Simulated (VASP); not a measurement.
# Cl in VASP: single point with PBE+D3(BJ)

Aim: the single point of Cl with PBE+D3(BJ).

All numbers are computed with VASP 6.6.1; they aren't measurements. Logs are shortened: lines on timing, memory, paths and dates and some standing lists are left out, and cuts for length are marked.

### Step 1. The cell of the first run

The cell holds a molecule in a box, 1 atom: a = 5.823 Å, b = 7.619 Å, c = 27.993 Å, α = 90.00°, β = 90.00°, γ = 90.00°.

### Step 2. Single point, PBE+D3(BJ), collinear spin

Contents of INCAR:

```
ALGO = Normal ; DIPOL = 0.5 0.5 0.639
EDIFF = 1E-6 ; ENCUT = 400
GGA = PE ; GGA_COMPAT = F
IDIPOL = 3 ; ISIF = 2
ISMEAR = 0 ; ISPIN = 2
IVDW = 12 ; LASPH = T
LCHARG = T ; LDIPOL = T
LELF = T ; LORBIT = 11
LREAL = F ; LVACPOTAV = T
LVHAR = T ; LWAVE = F
MAGMOM = 1 ; NBANDS = 14
NELM = 200 ; NELMDL = -8
PREC = Accurate ; SIGMA = 0.05
```

Contents of KPOINTS:

```
k-points
0
Gamma
  3 2 1
```

Contents of POSCAR:

```
Cl
1.0
    5.8227421450      0.0000000000      0.0000000000
    0.0000000000      7.6186784667      0.0000000000
    0.0000000000      0.0000000000     27.9931040123
Cl
1
Direct
    0.8376107844      0.1006142681      0.6385287725
```

Potentials or basis: VASP PAW PBE potentials, release 64 (Cl).

Run with:

```bash
$ cat potpaw_PBE.64/Cl/POTCAR > POTCAR
$ mpirun -np 1 vasp_std > vasp.out
```

OUTCAR:

```text
EDIFF = 1E-6
   ENCUT = 400
   GGA = PE
   ISIF = 2
   ISMEAR = 0
   ISPIN = 2
   IVDW = 12
   LASPH = T
   LORBIT = 11
   LREAL = F
   NELM = 200
   NELMDL = -8
   PREC = Accurate
 IVDW          = 12

 ion  position               nearest neighbor table
   1  0.838  0.101  0.639-

  LATTYP: Found a simple orthorhombic cell.
 ALAT       =     5.8227421450
 B/A-ratio  =     1.3084348022
 C/A-ratio  =     4.8075465674

  Lattice vectors:

 A1 = (   5.8227421450,   0.0000000000,   0.0000000000)
 A2 = (   0.0000000000,   7.6186784667,   0.0000000000)
 A3 = (   0.0000000000,   0.0000000000,  27.9931040123)

Analysis of symmetry for initial positions (statically):
=====================================================================
 Subroutine PRICEL returns:
 Original cell was already a primitive cell.

 Routine SETGRP: Setting up the symmetry group for a
 simple orthorhombic supercell.

 Subroutine GETGRP returns: Found  8 space group operations
 (whereof  1 operations were pure point group operations)
 out of a pool of  8 trial point group operations.

The static configuration has the point symmetry C_1 .
 The point group associated with its full space group is D_2h.

Analysis of symmetry for dynamics (positions and initial velocities):
=====================================================================
 Subroutine PRICEL returns:
 Original cell was already a primitive cell.

 Routine SETGRP: Setting up the symmetry group for a
 simple orthorhombic supercell.

 Subroutine GETGRP returns: Found  8 space group operations
 (whereof  1 operations were pure point group operations)
 out of a pool of  8 trial point group operations.

The dynamic configuration has the point symmetry C_1 .
 The point group associated with its full space group is D_2h.

Analysis of structural, dynamic, and magnetic symmetry:
=====================================================================
 Subroutine PRICEL returns:
 Original cell was already a primitive cell.

 Routine SETGRP: Setting up the symmetry group for a
 simple orthorhombic supercell.

 Subroutine GETGRP returns: Found  8 space group operations
 (whereof  1 operations were pure point group operations)
 out of a pool of  8 trial point group operations.

The overall configuration has the point symmetry C_1 .
 The point group associated with its full space group is D_2h.

 Subroutine INISYM returns: Found  8 space group operations
 (whereof  1 operations are pure point group operations),
 and found     1 'primitive' translations

----------------------------------------------------------------------------------------

                                     Primitive cell

  volume of cell :    1241.8189

  direct lattice vectors                    reciprocal lattice vectors
     5.822742145  0.000000000  0.000000000     0.171740389  0.000000000  0.000000000
     0.000000000  7.618678467  0.000000000     0.000000000  0.131256360  0.000000000
     0.000000000  0.000000000 27.993104012     0.000000000  0.000000000  0.035723084

  length of vectors
     5.822742145  7.618678467 27.993104012     0.171740389  0.131256360  0.035723084

  position of ions in fractional coordinates (direct lattice)
     0.837610784  0.100614268  0.638528773

  ion indices of the primitive-cell ions
   primitive index   ion index
                 1           1

----------------------------------------------------------------------------------------

 KPOINTS: k-points

Automatic generation of k-mesh.
 Grid dimensions read from file:
 generate k-points for:    3    2    1

 Generating k-lattice:

  Cartesian coordinates                     Fractional coordinates (reciprocal lattice)
     0.057246796  0.000000000  0.000000000     0.333333333  0.000000000  0.000000000
     0.000000000  0.065628180  0.000000000     0.000000000  0.500000000  0.000000000
     0.000000000  0.000000000  0.035723084     0.000000000  0.000000000  1.000000000

  Length of vectors
     0.057246796  0.065628180  0.035723084

  Shift w.r.t. Gamma in fractional coordinates (k-lattice)
     0.000000000  0.000000000  0.000000000

 Subroutine IBZKPT returns following result:
 ===========================================

 Found      4 irreducible k-points:

 Following reciprocal coordinates:
            Coordinates               Weight
  0.000000  0.000000  0.000000      1.000000
  0.333333  0.000000  0.000000      2.000000
  0.000000  0.500000  0.000000      1.000000
  0.333333  0.500000  0.000000      2.000000
   k-points           NKPTS =      4   k-points in BZ     NKDIM =      4   number of bands    NBANDS=     14
   number of dos      NEDOS =    301   number of ions     NIONS =      1
   total plane-waves  NPLWV = 384000
   dimension x,y,z NGX =    40 NGY =   50 NGZ =  192
   dimension x,y,z NGXF=    80 NGYF=  100 NGZF=  384
   ions per type =               1
   NGX,Y,Z   is equivalent  to a cutoff of  11.42, 10.91, 11.40 a.u.
   NGXF,Y,Z  is equivalent  to a cutoff of  22.84, 21.82, 22.81 a.u.
 SYSTEM =  unknown system
   PREC   = accura    normal or accurate (medium, high low for compatibility)
   ISTART =      0    job   : 0-new  1-cont  2-samecut
   ICHARG =      2    charge: 1-file 2-atom 10-const
   ISPIN  =      2    spin polarized calculation?
   LNONCOLLINEAR =      F non collinear calculations
   LSORBIT =      F    spin-orbit coupling
   LASPH  =      T    aspherical Exc in radial PAW
   ENCUT  =  400.0 eV  29.40 Ry    5.42 a.u.   9.50 12.42 45.65*2*pi/ulx,y,z
   NELM   =    200;   NELMIN=  2; NELMDL= -8     # of ELM steps
   EDIFF  = 0.1E-05   stopping-criterion for ELM
   LREAL  =      F    real-space projection
   EDIFFG = 0.1E-04   stopping-criterion for IOM
   NSW    =      0    number of steps for IOM
   IBRION =     -1    ionic relax: 0-MD 1-quasi-New 2-CG
   NFREE  =      0    steps in history (QN), initial steepest desc. (CG)
   ISIF   =      2    stress and relaxation
   ISYM   =      2    0-nonsym 1-usesym 2-fastsym
   POTIM  = 0.5000    time-step for ionic-motion
   TEBEG  =    0.0;   TEEND  =   0.0 temperature during run
   PSTRESS=    0.0 pullay stress
   NELECT =       7.0000    total number of electrons
   NUPDOWN=      -1.0000    fix difference up-down
   EMIN   =  10.00;   EMAX   =-10.00  energy-range for DOS
   EFERMI =   0.00;   METHOD = LEGACY
   ISMEAR =     0;   SIGMA  =   0.05  broadening in eV -4-tet -1-fermi 0-gaus
   EFERMI_NEDOS =   21; number of points for ismear=-14 and -15
   IALGO  =     38    algorithm
   IMIX   =      4    mixing-type and parameters
     AMIX     =   0.40;   BMIX     =  1.00
     AMIX_MAG =   1.60;   BMIX_MAG =  1.00
  volume/ion in A,a.u.               =    1241.82      8380.21
  Fermi-wavevector in a.u.,A,eV,Ry     =   0.291354  0.550580  1.154962  0.084887
  Thomas-Fermi vector in A             =   1.150972
   LORBIT       =     11    0 simple, 1 ext, 2 COOP (PROOUT), +10 PAW based schemes
   GGA     = PE    functional components
   LHFCALC =     F    Hartree Fock is set to
   AEXX    =    0.0000 exact exchange contribution
   IVDW    =    12    specifies the selected vdW correction
   LEPSILON=     F    determine dielectric tensor
   LRPA    =     F    only Hartree local field effects (RPA)
 spin polarized calculation
 Gauss-broadening in eV      SIGMA  =   0.05
  energy-cutoff  :      400.00
  volume of cell :     1241.82
 maximum number of plane-waves:     22605
 NGX is ok and might be reduce to    40

 number of electron       7.0000000 magnetization       1.0000000

 dipolmoment           0.000000      0.000000     -0.000000 electrons x Angstroem

 Free energy of the ion-electron system (eV)
  ---------------------------------------------------
  ext. energy  EPLUGINS =         0.00000000
  ---------------------------------------------------
  free energy    TOTEN  =        -0.27969779 eV

  energy without entropy =       -0.24244960  energy(sigma->0) =       -0.26107369

 E-fermi :  -7.9513     XC(G=0):  -0.4897

 val. band max:       -7.9639140769   @ k =   0.3333   0.0000   0.0000
 cond. band min:      -7.9458864185   @ k =   0.0000   0.0000   0.0000
 fundamental gap:      0.0180276583
 Fermi energy:        -7.9512878322

 spin component 1

 k-point     1 :       0.0000    0.0000    0.0000
  band No.  band energies     occupation
      1     -20.9847      1.00000
      2      -8.8524      1.00000
      3      -8.8516      1.00000
      4      -8.8269      1.00000
      5      -0.7808      0.00000
      6       0.1221      0.00000
      7       0.2153      0.00000
      8       0.6677      0.00000
      9       0.6833      0.00000
     10       1.5617      0.00000
     11       1.5987      0.00000
     12       1.7343      0.00000
     13       1.9165      0.00000
     14       2.3913      0.00000

 k-point     2 :       0.3333    0.0000    0.0000
  band No.  band energies     occupation
      1     -20.9841      1.00000
      2      -8.8535      1.00000
      3      -8.8496      1.00000
      4      -8.8489      1.00000
      5      -0.2310      0.00000
      6       0.5911      0.00000
      7       0.7104      0.00000
      8       1.1380      0.00000
      9       1.1838      0.00000
     10       1.2661      0.00000
     11       1.9510      0.00000
     12       2.0279      0.00000
     13       2.0723      0.00000
     14       2.1778      0.00000

 k-point     3 :       0.0000    0.5000    0.0000
  band No.  band energies     occupation
      1     -20.9847      1.00000
      2      -8.8535      1.00000
      3      -8.8523      1.00000
      4      -8.8268      1.00000
      5      -0.3063      0.00000
      6       0.2129      0.00000
      7       0.6854      0.00000
      8       0.7984      0.00000
      9       0.8585      0.00000
     10       0.8731      0.00000
     11       1.2716      0.00000
     12       1.3009      0.00000
     13       1.3160      0.00000
     14       1.3741      0.00000

 k-point     4 :       0.3333    0.5000    0.0000
  band No.  band energies     occupation
      1     -20.9841      1.00000
      2      -8.8534      1.00000
      3      -8.8507      1.00000
      4      -8.8495      1.00000
      5       0.2844      0.00000
      6       0.6457      0.00000
      7       1.1263      0.00000
      8       1.2839      0.00000
      9       1.3548      0.00000
     10       1.3629      0.00000
     11       1.7158      0.00000
     12       1.7298      0.00000
     13       1.7969      0.00000
     14       1.8442      0.00000
 Fermi energy:        -7.9512878322

 spin component 2

 k-point     1 :       0.0000    0.0000    0.0000
  band No.  band energies     occupation
      1     -20.0223      1.00000
      2      -7.9690      0.69132
      3      -7.9674      0.67612
      4      -7.9459      0.43929
      5      -0.6861      0.00000
      6       0.1364      0.00000
      7       0.1918      0.00000
      8       0.6735      0.00000
      9       0.6763      0.00000
     10       1.5759      0.00000
     11       1.6042      0.00000
     12       1.8367      0.00000
     13       2.0209      0.00000
     14       2.4676      0.00000

 k-point     2 :       0.3333    0.0000    0.0000
  band No.  band energies     occupation
      1     -20.0216      1.00000
      2      -7.9793      0.78596
      3      -7.9653      0.65410
      4      -7.9639      0.63950
      5      -0.1335      0.00000
      6       0.6092      0.00000
      7       0.6869      0.00000
      8       1.1475      0.00000
      9       1.1759      0.00000
     10       1.3664      0.00000
     11       1.9860      0.00000
     12       2.0562      0.00000
     13       2.0843      0.00000
     14       2.1630      0.00000

 k-point     3 :       0.0000    0.5000    0.0000
  band No.  band energies     occupation
      1     -20.0223      1.00000
      2      -7.9702      0.70380
      3      -7.9687      0.68896
      4      -7.9457      0.43776
      5      -0.1817      0.00000
      6       0.2680      0.00000
      7       0.7172      0.00000
      8       0.8036      0.00000
      9       0.8364      0.00000
     10       0.8487      0.00000
     11       1.2827      0.00000
     12       1.2999      0.00000
     13       1.3213      0.00000
     14       1.3599      0.00000

 k-point     4 :       0.3333    0.5000    0.0000
  band No.  band energies     occupation
      1     -20.0216      1.00000
      2      -7.9790      0.78380
      3      -7.9665      0.66613
      4      -7.9651      0.65188
      5       0.4126      0.00000
      6       0.7040      0.00000
      7       1.1664      0.00000
      8       1.2915      0.00000
      9       1.3331      0.00000
     10       1.3385      0.00000
     11       1.7410      0.00000
     12       1.7783      0.00000
     13       1.8054      0.00000
     14       1.8351      0.00000

------------------------ aborting loop because EDIFF is reached ----------------------------------------

 vacuum level on the upper side and lower side of the slab       (xc-potential included)        -0.061        -0.061

 Edisp (eV)   -0.00222

 E8    (eV) :    -0.0004

  FORCE on cell =-STRESS in cart. coord.  units (eV):
  Direction    XX          YY          ZZ          XY          YZ          ZX
  --------------------------------------------------------------------------------------
  -------------------------------------------------------------------------------------
  Total      -0.05189    -0.01653    -0.01330     0.00000     0.00000     0.00000
  in kB      -0.06695    -0.02132    -0.01715     0.00000     0.00000     0.00000
  external pressure =       -0.04 kB  Pullay stress =        0.00 kB

 VOLUME and BASIS-vectors are now :
 -----------------------------------------------------------------------------
  energy-cutoff  :      400.00
  volume of cell :     1241.82
      direct lattice vectors                 reciprocal lattice vectors
     5.822742145  0.000000000  0.000000000     0.171740389  0.000000000  0.000000000
     0.000000000  7.618678467  0.000000000     0.000000000  0.131256360  0.000000000
     0.000000000  0.000000000 27.993104012     0.000000000  0.000000000  0.035723084

 POSITION                                       TOTAL-FORCE (eV/Angst)
 -----------------------------------------------------------------------------------
      4.87719      0.76655     17.87440         0.000000      0.000000      0.000000
 -----------------------------------------------------------------------------------
    total drift:                               -0.000001     -0.000001     -0.000016

  FREE ENERGIE OF THE ION-ELECTRON SYSTEM (eV)
  ---------------------------------------------------
  free  energy   TOTEN  =        -0.2819227456 eV

  energy  without entropy=       -0.2446745522  energy(sigma->0) =       -0.26329865

 vacuum level on the upper side and lower side of the slab         0.153         0.153

 total charge

# of ion       s       p       d       tot
------------------------------------------
    1        1.624   3.279   0.000   4.903

 magnetization (x)

# of ion       s       p       d       tot
------------------------------------------
    1        0.013   0.692   0.000   0.705
```

Wall time 3.9 min (1 thread of Intel Xeon 8481C, shared host); peak memory 0.99 GiB.

Results:

```yaml
Free_energy: -0.2819 eV
Gap_between_the_frontier_levels: zero (filled and empty bands touch)
Net_moment: 1.00 μB per cell
Site_moments: Cl +0.70 μB
Valence_electrons_inside_the_program's_atomic_spheres: Cl 4.90
Dispersion_energy_per_atom: -0.002 eV
Work_function_of_the_upper_face: 8.10 eV
Work_function_of_the_lower_face: 8.10 eV
```

Caveat: the k points lie up to 0.41 Å⁻¹ apart.
